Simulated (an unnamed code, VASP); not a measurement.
## Two plane-wave programs on Bi

The input INCAR:

```
  PREC = Accurate
  ENCUT = 520
  EDIFF = 1E-8
  ISMEAR = -1
  SIGMA = 0.03
  LREAL = False
  LASPH = True
  NELM = 80
  ALGO = Normal
  ISIF = 2
  LWAVE = False
  LCHARG = False
  GGA = CA
  LEFG = True
  NBANDS = 22
  KPAR = 4
```

KPOINTS

```
Automatic mesh
0
Gamma
  11 11 11
```

Contents of POSCAR:

```
Bi
1.0
    2.2993312633      1.3434519746      3.9719265833
   -2.2466680935      1.3207219778      3.9491965865
    0.0066468302     -2.6048639523      3.9408768302
Bi
2
Direct
    0.2338900000      0.2338900000      0.2338900000
    0.7661100000      0.7661100000      0.7661100000
```

Input for the unnamed code:

```yaml
crystal:
  lattice:
    - [2.2993312633, 1.3434519746, 3.9719265833]
    - [-2.2466680935, 1.3207219778, 3.9491965865]
    - [0.0066468302, -2.6048639523, 3.9408768302]
  atoms:
    - { symbol: Bi, position: [0.23389, 0.23389, 0.23389] }
    - { symbol: Bi, position: [0.76611, 0.76611, 0.76611] }
kpoints:
  mp_grid: { grid: [11, 11, 11] }
scf:
  occupations: { method: fermi_dirac, width: 0.03 }
hamiltonian:
  xc: lda
  pseudopotentials: { kind: paw }
output:
  forces: true
  stress: true
  eigenvalues: true
  efg: { contact_densities: true }
```

Change from the starting cell: equal xy, yz and zx shear strains of +1 %, PAW files.

Alike in both runs: task electric field gradients; functional LDA; k mesh 11 × 11 × 11; occupations fermi-dirac, width 0.03 eV; no spin polarisation.

```csv
,VASP,unnamed code
version,VASP 6.6.1,unnamed code
potentials or method,"VASP PAW LDA potentials, release 64 (Bi_d)","PAW with the unnamed code's default frozen-core files, scalar-relativistic"
plane-wave cutoff (eV),520,420
valence electrons in the cell,30,30
```

|  | VASP | unnamed code | unnamed code less VASP |
| --- | --- | --- | --- |
| pressure (GPa) | -1.8 | -1.8 | -0.07 |
| traceless stress, the component that is largest in VASP (GPa) | -0.43 | -0.43 | +0.004 |
| rms of the force components (eV/Å) | 0.051 | 0.043 | -0.0082 |
| size of Vzz on the site where it differs most (V/Å²) | 35.4 | 36.5 | +1.17 |

LDA's correlation is that of Perdew and Zunger in VASP and of Perdew and Wang (1992) in the unnamed code. Atom by atom the forces differ by 0.013 eV/Å (rms over components).

Spin-orbit coupling is off throughout.

Time and hardware:

- unnamed code: 22 s of wall time on 1 thread of an Intel Xeon 6975P-C (Granite Rapids), started by `dft run input.yaml --threads 1 --pin off --max-ram 3072MiB --backend cpu --events-out ev --progress --plain --runs-dir out`.

Each time is that of a single run on a shared host, so it is rough. A run may also have computed things that aren't shown. The unnamed code was a development build.
